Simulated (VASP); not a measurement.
Write the native input for VASP 6.6.1 that does the following.

- Task: single point
- Functional: PBE
- Potentials or basis: VASP PAW PBE potentials, release 64 (Te, Ti_sv)
- Cutoff: 400 eV
- k mesh: 12 × 12 × 1
- Occupations: gaussian, width 0.05 eV
- Spin: no spin polarisation
- Dipole correction: yes
- Further INCAR settings: ALGO = Normal; EDIFF = 1e-06; NBANDS = 19; NELMDL = -8

The structure of TiTe2 lies in POSCAR:

```
TiTe2
1.0
    3.7544240630      0.0000000000      0.0000000000
   -1.8772120310      3.2514266150      0.0000000000
    0.0000000000      0.0000000000     19.4839477880
Te Ti
2 1
Direct
    0.3333333333      0.6666666667      0.4105944076
    0.6666666667      0.3333333333      0.5894055924
    0.0000000000      0.0000000000      0.5000000000
```

These files were run (other wordings do the same):

INCAR

```
PREC = Accurate ; ENCUT = 400
EDIFF = 1E-6 ; ISMEAR = 0
SIGMA = 0.05 ; LREAL = F
LASPH = T ; NELM = 120
ALGO = Normal ; ISIF = 2
LWAVE = F ; LCHARG = F
LDIPOL = T ; IDIPOL = 3
DIPOL = 0.5 0.5 0.500 ; GGA = PE
NBANDS = 19 ; GGA_COMPAT = F
NELMDL = -8
```

KPOINTS

```
Automatic mesh
0
Gamma
  12 12 1
```

Potentials or basis: VASP PAW PBE potentials, release 64 (Te, Ti_sv).

Run with:

```console
$ cat potpaw_PBE.64/Te/POTCAR potpaw_PBE.64/Ti_sv/POTCAR > POTCAR
$ mpirun -np 1 vasp_std > vasp.out
```

Results of the run:

| Quantity | Value |
| --- | --- |
| Largest force | 0.012 eV/Å |
| Band gap on the k mesh | zero (bands 12 and 13 overlap by 0.55 eV) |

Caveat: spin-orbit coupling is left out, which moves the levels of the heavy elements.

It took 63 s on 1 thread of Intel Xeon 8481C, on a shared host, peak memory 0.27 GiB.
